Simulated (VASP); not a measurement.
# LuC in VASP: further runs, part 2 of 2

VASP 6.6.1. Earlier steps stand in the parts before.

### Step 3. Single point, r2SCAN (18.17 Å³/atom)

This run uses another cell than the first one, of 18.17 Å³/atom.

POSCAR reads:

```
LuC
1.0
    0.0000000000      2.6291647261      2.6291647261
    2.6291647261      0.0000000000      2.6291647261
    2.6291647261      2.6291647261      0.0000000000
Lu C
1 1
Direct
    0.0000000000      0.0000000000      0.0000000000
    0.2500000000      0.2500000000      0.2500000000
```

INCAR.step1 reads:

```
SYSTEM = LuC
PREC = Accurate
ENCUT = 520
ISMEAR = 0
SIGMA = 0.05
LREAL = .FALSE.
LASPH = .TRUE.
NELM = 60
NBANDS = 22
GGA = PE
ALGO = Normal
EDIFF = 1E-4
LWAVE = .TRUE.
LCHARG = .FALSE.
```

INCAR.step2 reads:

```
SYSTEM = LuC
PREC = Accurate
ENCUT = 520
EDIFF = 1E-7
ISMEAR = 0
SIGMA = 0.05
LREAL = .FALSE.
LASPH = .TRUE.
NELM = 60
ALGO = Normal
ISIF = 2
LWAVE = .FALSE.
LCHARG = .TRUE.
METAGGA = R2SCAN
LMIXTAU = .TRUE.
LELF = .TRUE.
LVHAR = .TRUE.
NBANDS = 22
ISTART = 1
```

KPOINTS reads:

```
Automatic mesh
0
G
  12 12 12
  0 0 0
```

Potentials or basis: VASP PAW PBE potentials, release 64 (Lu, C).

Command:

```console
$ cat potpaw_PBE.64/Lu/POTCAR potpaw_PBE.64/C/POTCAR > POTCAR
$ cp INCAR.step1 INCAR
$ mpirun -np 1 vasp_std > vasp.out
$ cp INCAR.step2 INCAR
$ mpirun -np 1 vasp_std > vasp.out
```

OUTCAR:

```text
SYSTEM = LuC
   PREC = Accurate
   ENCUT = 520
   EDIFF = 1E-7
   ISMEAR = 0
   LREAL = .FALSE.
   LASPH = .TRUE.
   NELM = 60
   ISIF = 2
   METAGGA = R2SCAN
   ISTART = 1

 ion  position               nearest neighbor table
   1  0.000  0.000  0.000-   2 2.28   2 2.28   2 2.28   2 2.28
   2  0.250  0.250  0.250-   1 2.28   1 2.28   1 2.28   1 2.28

  LATTYP: Found a face centered cubic cell.
 ALAT       =     5.2583294522

  Lattice vectors:

 A1 = (   0.0000000000,   2.6291647261,   2.6291647261)
 A2 = (   2.6291647261,   0.0000000000,   2.6291647261)
 A3 = (   2.6291647261,   2.6291647261,   0.0000000000)

Analysis of symmetry for initial positions (statically):
=====================================================================
 Subroutine PRICEL returns:
 Original cell was already a primitive cell.

 Routine SETGRP: Setting up the symmetry group for a
 face centered cubic supercell.

 Subroutine GETGRP returns: Found 24 space group operations
 (whereof 24 operations were pure point group operations)
 out of a pool of 48 trial point group operations.

The static configuration has the point symmetry T_d .

Analysis of symmetry for dynamics (positions and initial velocities):
=====================================================================
 Subroutine PRICEL returns:
 Original cell was already a primitive cell.

 Routine SETGRP: Setting up the symmetry group for a
 face centered cubic supercell.

 Subroutine GETGRP returns: Found 24 space group operations
 (whereof 24 operations were pure point group operations)
 out of a pool of 48 trial point group operations.

The dynamic configuration has the point symmetry T_d .

 Subroutine INISYM returns: Found 24 space group operations
 (whereof 24 operations are pure point group operations),
 and found     1 'primitive' translations

----------------------------------------------------------------------------------------

                                     Primitive cell

  volume of cell :      36.3482

  direct lattice vectors                    reciprocal lattice vectors
     0.000000000  2.629164726  2.629164726    -0.190174467  0.190174467  0.190174467
     2.629164726  0.000000000  2.629164726     0.190174467 -0.190174467  0.190174467
     2.629164726  2.629164726  0.000000000     0.190174467  0.190174467 -0.190174467

  length of vectors
     3.718200413  3.718200413  3.718200413     0.329391839  0.329391839  0.329391839

  position of ions in fractional coordinates (direct lattice)
     0.000000000  0.000000000  0.000000000
     0.250000000  0.250000000  0.250000000

  ion indices of the primitive-cell ions
   primitive index   ion index
                 1           1
                 2           2

----------------------------------------------------------------------------------------

 KPOINTS: Automatic mesh

Automatic generation of k-mesh.
 Grid dimensions read from file:
 generate k-points for:   12   12   12

 Generating k-lattice:

  Cartesian coordinates                     Fractional coordinates (reciprocal lattice)
    -0.015847872  0.015847872  0.015847872     0.083333333  0.000000000  0.000000000
     0.015847872 -0.015847872  0.015847872     0.000000000  0.083333333  0.000000000
     0.015847872  0.015847872 -0.015847872     0.000000000  0.000000000  0.083333333

  Length of vectors
     0.027449320  0.027449320  0.027449320

  Shift w.r.t. Gamma in fractional coordinates (k-lattice)
     0.000000000  0.000000000  0.000000000

 Subroutine IBZKPT returns following result:
 ===========================================

 Found     72 irreducible k-points:

 Following reciprocal coordinates:
            Coordinates               Weight
  0.000000  0.000000  0.000000      1.000000
  0.083333  0.000000  0.000000      8.000000
  0.166667  0.000000  0.000000      8.000000
  0.250000  0.000000  0.000000      8.000000
  0.333333  0.000000  0.000000      8.000000
  0.416667  0.000000  0.000000      8.000000
[... 16 lines left out ...]
  0.500000  0.166667  0.000000     24.000000
 -0.416667  0.166667  0.000000     24.000000
 [... further k-points ...]
   k-points           NKPTS =     72   k-points in BZ     NKDIM =     72   number of bands    NBANDS=     22
   number of dos      NEDOS =    301   number of ions     NIONS =      2
   total plane-waves  NPLWV =  21952
   dimension x,y,z NGX =    28 NGY =   28 NGZ =   28
   dimension x,y,z NGXF=    56 NGYF=   56 NGZF=   56
   ions per type =               1   1
   NGX,Y,Z   is equivalent  to a cutoff of  12.52, 12.52, 12.52 a.u.
   NGXF,Y,Z  is equivalent  to a cutoff of  25.04, 25.04, 25.04 a.u.
 SYSTEM =  LuC
   PREC   = accura    normal or accurate (medium, high low for compatibility)
   ISTART =      1    job   : 0-new  1-cont  2-samecut
   ICHARG =      0    charge: 1-file 2-atom 10-const
   ISPIN  =      1    spin polarized calculation?
   LNONCOLLINEAR =      F non collinear calculations
   LSORBIT =      F    spin-orbit coupling
   LASPH  =      T    aspherical Exc in radial PAW
   ENCUT  =  520.0 eV  38.22 Ry    6.18 a.u.   6.91  6.91  6.91*2*pi/ulx,y,z
   NELM   =     60;   NELMIN=  2; NELMDL=  0     # of ELM steps
   EDIFF  = 0.1E-06   stopping-criterion for ELM
   LREAL  =      F    real-space projection
   EDIFFG = 0.1E-05   stopping-criterion for IOM
   NSW    =      0    number of steps for IOM
   IBRION =     -1    ionic relax: 0-MD 1-quasi-New 2-CG
   NFREE  =      0    steps in history (QN), initial steepest desc. (CG)
   ISIF   =      2    stress and relaxation
   ISYM   =      2    0-nonsym 1-usesym 2-fastsym
   POTIM  = 0.5000    time-step for ionic-motion
   TEBEG  =    0.0;   TEEND  =   0.0 temperature during run
   PSTRESS=    0.0 pullay stress
   NELECT =      29.0000    total number of electrons
   NUPDOWN=      -1.0000    fix difference up-down
   EMIN   =  10.00;   EMAX   =-10.00  energy-range for DOS
   EFERMI =   0.00;   METHOD = LEGACY
   ISMEAR =     0;   SIGMA  =   0.05  broadening in eV -4-tet -1-fermi 0-gaus
   EFERMI_NEDOS =   21; number of points for ismear=-14 and -15
   IALGO  =     38    algorithm
   IMIX   =      4    mixing-type and parameters
     AMIX     =   0.40;   BMIX     =  1.00
     AMIX_MAG =   1.60;   BMIX_MAG =  1.00
  volume/ion in A,a.u.               =      18.17       122.65
  Fermi-wavevector in a.u.,A,eV,Ry     =   1.518377  2.869317 31.367818  2.305470
  Thomas-Fermi vector in A             =   2.627506
   LORBIT       =      0    0 simple, 1 ext, 2 COOP (PROOUT), +10 PAW based schemes
   METAGGA = R2SCAN    functional components
   LHFCALC =     F    Hartree Fock is set to
   AEXX    =    0.0000 exact exchange contribution
   IVDW    =     0    specifies the selected vdW correction
   LEPSILON=     F    determine dielectric tensor
   LRPA    =     F    only Hartree local field effects (RPA)
 non-spin polarized calculation
 Gauss-broadening in eV      SIGMA  =   0.05
  energy-cutoff  :      520.00
  volume of cell :       36.35
 maximum number of plane-waves:      1002
   NGX = 13   NGY = 13   NGZ = 13

 number of electron      29.0000001 magnetization

 Free energy of the ion-electron system (eV)
  ---------------------------------------------------
  ext. energy  EPLUGINS =         0.00000000
  ---------------------------------------------------
  free energy    TOTEN  =       -47.33303850 eV

  energy without entropy =      -47.32979039  energy(sigma->0) =      -47.33141445

 E-fermi :   1.1807     XC(G=0): -11.4355

 val. band max:        1.1690033650   @ k =  -0.4167   0.4167   0.0833
 cond. band min:       1.1812297832   @ k =   0.4167   0.2500   0.0000
 fundamental gap:      0.0122264182
 Fermi energy:         1.1806868851

 k-point     1 :       0.0000    0.0000    0.0000
  band No.  band energies     occupation
      1     -54.6394      2.00000
      2     -24.5948      2.00000
      3     -24.5947      2.00000
      4     -24.5947      2.00000
      5      -9.0616      2.00000
      6      -2.1526      2.00000
[... 14 lines left out ...]
     21      11.4487      0.00000
     22      16.4204      0.00000

 k-point     2 :       0.0833    0.0000    0.0000
  band No.  band energies     occupation
      1     -54.6386      2.00000
      2     -24.6189      2.00000
      3     -24.5980      2.00000
      4     -24.5980      2.00000
      5      -8.9700      2.00000
      6      -2.1534      2.00000
[... 14 lines left out ...]
     21      11.6531      0.00000
     22      15.3434      0.00000
[... 523 lines left out ...]
     21      11.0500      0.00000
     22      14.0581      0.00000

 k-point    24 :      -0.4167    0.1667    0.0000
  band No.  band energies     occupation
      1     -54.6248      2.00000
      2     -24.9117      2.00000
      3     -24.7035      2.00000
      4     -24.6555      2.00000
      5      -7.5690      2.00000
      6      -2.1874      2.00000
[... 14 lines left out ...]
     21      10.6307      0.00000
     22      14.1693      0.00000

 [... further k-points ...]
[... 5 lines left out ...]
  --------------------------------------------------------------------------------------
  -------------------------------------------------------------------------------------
  Total        0.2225472      0.2225472      0.2225472      0.0000000      0.0000000      0.0000000
  in kB        9.8095556      9.8095556      9.8095556      0.0000000      0.0000000      0.0000000
  external PRESSURE =       9.8095556 kB  Pullay stress =       0.0000000 kB

 VOLUME and BASIS-vectors are now :
 -----------------------------------------------------------------------------
  energy-cutoff  :      520.00
  volume of cell :       36.35
      direct lattice vectors                 reciprocal lattice vectors
     0.000000000  2.629164726  2.629164726    -0.190174467  0.190174467  0.190174467
     2.629164726  0.000000000  2.629164726     0.190174467 -0.190174467  0.190174467
     2.629164726  2.629164726  0.000000000     0.190174467  0.190174467 -0.190174467

 POSITION                                       TOTAL-FORCE (eV/Angst)
 -----------------------------------------------------------------------------------
      0.00000      0.00000      0.00000        -0.000000     -0.000000     -0.000000
      1.31458      1.31458      1.31458         0.000000      0.000000      0.000000
 -----------------------------------------------------------------------------------
    total drift:                                0.000001      0.000001      0.000001

  FREE ENERGIE OF THE ION-ELECTRON SYSTEM (eV)
  ---------------------------------------------------
  free  energy   TOTEN  =       -47.3330385013 eV

  energy  without entropy=      -47.3297903902  energy(sigma->0) =      -47.33141445
```

Run time: 2.9 min. Hardware: 1 thread of Intel Xeon Platinum 8488C (Sapphire Rapids), shared host; peak memory 0.21 GiB.

What came out:

```
Free energy            : -47.3330 eV
Pressure               : 1.0 GPa
Band gap on the k mesh : zero (an odd number of electrons rules out a gap without spin polarisation)
```

Caveat: the PAW data sets were made with another functional, which shifts forces and pressure a little; spin-orbit coupling is left out, which moves the levels of the heavy elements; an odd number of electrons without spin polarisation forces a metal; a magnetic or distorted state may lie lower.

### Step 4. Single point, r2SCAN (atom 1 (Lu) moved 0.08 Å along z)

POSCAR: that of step 3 with these lines changed.

```diff
@@ -8,3 +8,3 @@
 Direct
-    0.0000000000      0.0000000000      0.0000000000
+    0.0152139573      0.0152139573     -0.0152139573
     0.2500000000      0.2500000000      0.2500000000
```

INCAR.step1 reads:

```
SYSTEM = LuC
ALGO = Normal
EDIFF = 1E-4
ENCUT = 520
GGA = PE
ISMEAR = 0
LASPH = .TRUE.
LCHARG = .FALSE.
LREAL = .FALSE.
LWAVE = .TRUE.
NBANDS = 22
NELM = 60
PREC = Accurate
SIGMA = 0.05
```

INCAR.step2 reads:

```
SYSTEM = LuC
ALGO = Normal
EDIFF = 1E-7
ENCUT = 520
ISIF = 2
ISMEAR = 0
ISTART = 1
LASPH = .TRUE.
LCHARG = .TRUE.
LELF = .TRUE.
LMIXTAU = .TRUE.
LREAL = .FALSE.
LVHAR = .TRUE.
LWAVE = .FALSE.
METAGGA = R2SCAN
NBANDS = 22
NELM = 60
PREC = Accurate
SIGMA = 0.05
```

KPOINTS reads:

```
k-points
0
G
  12 12 12
  0 0 0
```

Command:

```console
$ cat potpaw_PBE.64/Lu/POTCAR potpaw_PBE.64/C/POTCAR > POTCAR
$ cp INCAR.step1 INCAR
$ mpirun -np 1 vasp_std > vasp.out
$ cp INCAR.step2 INCAR
$ mpirun -np 1 vasp_std > vasp.out
```

Run time: 14 min. Hardware: 1 thread of Intel Xeon Platinum 8488C (Sapphire Rapids), shared host; peak memory 0.34 GiB.

Results (log left out):

* Free energy: -47.3042 eV
* Pressure: 1.3 GPa
* Largest force: 0.728 eV/Å
* Band gap on the k mesh: zero (an odd number of electrons rules out a gap without spin polarisation)

Forces in eV/Å, atoms in the order of the input:
```
Lu   0.000  0.000 -0.728
C    0.000  0.000  0.728
```

Stress tensor (GPa, compression positive):
```
1.50 3.37 0.00
3.37 1.50 0.00
0.00 0.00 0.92
```

Levels at points of the mesh, in eV from the Fermi level:
```tsv
k point	band 12	band 13	band 14	band 15	band 16	band 17	band 18	band 19
(0.00, 0.00, 0.00)	-3.21	-1.10	-1.04	-0.91	3.98	5.89	5.89	9.80
(0.50, 0.00, 0.00)	-3.21	-1.92	-0.68	-0.52	5.76	6.25	6.68	7.53
(0.00, 0.00, 0.50)	-3.22	-1.88	-0.48	-0.31	5.28	6.18	6.68	7.54
(0.50, 0.50, 0.00)	-3.20	-2.63	0.55	0.69	2.28	6.02	7.71	7.88
(0.00, 0.50, 0.50)	-3.21	-2.63	0.61	0.61	2.33	5.98	7.71	7.93
```

Caveat: the cell differs from its parent crystal (atom 1 (Lu) moved 0.08 Å along z); the PAW data sets were made with another functional, which shifts forces and pressure a little; spin-orbit coupling is left out, which moves the levels of the heavy elements; an odd number of electrons without spin polarisation forces a metal; a magnetic or distorted state may lie lower.

### Step 5. The runs side by side

| cell | gap on the mesh (eV) | pressure (GPa) |
| --- | --- | --- |
| a = 3.693 Å, angles 60.0°, 2 atoms, atomic positions A | none | 3.1 |
| a = 3.718 Å, angles 60.0°, 2 atoms, atomic positions A | none | 1.0 |
| a = 3.718 Å, angles 60.0°, 2 atoms, atomic positions B | none | 1.3 |

Alike in all rows: task single point; level r2SCAN; potentials or basis VASP PAW PBE potentials, release 64 (Lu, C); no spin polarisation; k mesh 12 × 12 × 12; cutoff (eV) 520; smearing gaussian 0.05 eV.

Caveats: the PAW data sets were made with another functional, which shifts forces and pressure a little; spin-orbit coupling is left out, which moves the levels of the heavy elements; an odd number of electrons without spin polarisation forces a metal; a magnetic or distorted state may lie lower; the cell stands under pressure (at least some runs).

Absolute energies hang on the potentials; compare differences alone.
